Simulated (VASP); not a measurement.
Wanted: the native input for a VASP 6.6.1 run.

* Task: single point
* Functional: PBE0
* Potentials or basis: VASP PAW PBE potentials, release 64 (Nb_sv)
* Cutoff: 520 eV
* k mesh: 6 × 6 × 6
* Occupations: fermi-dirac, width 0.05 eV
* Spin: no spin polarisation
* Dipole correction: no
* Grid for exact exchange (PRECFOCK): Normal
* Further INCAR settings: ALGO = Normal; EDIFF = 1e-07; NBANDS = 12
* Share of exact exchange: 0.25

Nb:

```
CELL_PARAMETERS angstrom
0.00000 2.08642 2.08642
2.08642 0.00000 2.08642
2.08642 2.08642 0.00000
ATOMIC_POSITIONS crystal
Nb 0.00000 0.00000 0.00000
```

This isn't the form of Nb at room conditions, which is bcc.

These files were run (other wordings do the same):

POSCAR

```
Nb
1.0
    0.0000000000      2.0864154149      2.0864154149
    2.0864154149      0.0000000000      2.0864154149
    2.0864154149      2.0864154149      0.0000000000
Nb
1
Direct
    0.0000000000      0.0000000000      0.0000000000
```

INCAR.step1

```
SYSTEM = Nb
PREC     = Accurate       ! precision mode
ENCUT    = 520            ! plane-wave cutoff, eV
EDIFF    = 1E-5           ! SCF threshold, eV
ISMEAR   = -1             ! smearing method
SIGMA    = 0.05           ! smearing width, eV
LREAL    = .False.        ! projectors in reciprocal space
LASPH    = .True.         ! aspherical terms in the spheres
NELM     = 100            ! most SCF steps
ALGO     = Normal         ! electronic algorithm
ISIF     = 2              ! what is computed and relaxed
LWAVE    = .True.         ! write WAVECAR
LCHARG   = .False.        ! write CHGCAR
NBANDS   = 12             ! bands
GGA      = PE             ! functional
```

INCAR.step2

```
SYSTEM = Nb
PREC     = Accurate       ! precision mode
ENCUT    = 520            ! plane-wave cutoff, eV
EDIFF    = 1E-7           ! SCF threshold, eV
ISMEAR   = -1             ! smearing method
SIGMA    = 0.05           ! smearing width, eV
LREAL    = .False.        ! projectors in reciprocal space
LASPH    = .True.         ! aspherical terms in the spheres
NELM     = 100            ! most SCF steps
ALGO     = Normal         ! electronic algorithm
ISIF     = 2              ! what is computed and relaxed
LWAVE    = .False.        ! write WAVECAR
LCHARG   = .False.        ! write CHGCAR
GGA      = PE             ! functional
LHFCALC  = .True.         ! exact exchange
AEXX     = 0.25           ! exact-exchange fraction
PRECFOCK = Normal       
NBANDS   = 12             ! bands
ISTART   = 1
```

KPOINTS

```
regular mesh
0
Gamma
  6 6 6
  0 0 0
```

Potentials or basis: VASP PAW PBE potentials, release 64 (Nb_sv).

Run with:

```console
$ cat potpaw_PBE.64/Nb_sv/POTCAR > POTCAR
$ cp INCAR.step1 INCAR
$ mpirun -np 1 vasp_std > vasp.out
$ cp INCAR.step2 INCAR
$ mpirun -np 1 vasp_std > vasp.out
```

It gave:

| Quantity | Value |
| --- | --- |
| Pressure | 2.2 GPa |
| Band gap on the k mesh | zero (an odd number of electrons rules out a gap without spin polarisation) |

Caveat: the k points lie up to 0.43 Å⁻¹ apart, too coarse for converged energies and pressures of a metal; the PAW data sets were made with another functional, which shifts forces and pressure a little.

Wall time 35 min on 1 thread of Intel(R) Xeon(R) Platinum 8259CL CPU @ 2.50GHz (Skylake/Cascade Lake), with other jobs on the host, peak memory 0.16 GiB.
